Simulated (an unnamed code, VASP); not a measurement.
**SiO2 in VASP and in the unnamed code**

```
CELL_PARAMETERS angstrom
4.17730 0.03481 0.03481
0.03481 4.17730 0.03481
0.02221 0.02221 2.66520
ATOMIC_POSITIONS crystal
Si 0.00000 0.00000 0.00000
Si 0.50000 0.50000 0.50000
O 0.30590 0.30590 0.00000
O 0.19410 0.80590 0.50000
O 0.69410 0.69410 0.00000
O 0.80590 0.19410 0.50000
```

Alike in both runs: task single point; functional PBE; k mesh 6 × 6 × 8; occupations gaussian, width 0.02 eV; no spin polarisation.

```csv
,VASP,unnamed code
version,VASP 6.6.1,unnamed code
potentials or method,"VASP PAW PBE potentials, release 64 (Si, O), cutoff 520 eV","plane waves, PAW"
valence electrons in the cell,32,32
```

The unnamed code gave:

| Item | Value |
| --- | --- |
| pressure (GPa) | 11.5 |
| traceless stress, the component that is largest in VASP (GPa) | -5.30 |

Problem. Estimate VASP's values.

Solution. Pressure (GPa): 11.7; traceless stress, the component that is largest in VASP (GPa): -5.31.

The unnamed code's warnings: stress scf threshold loose.
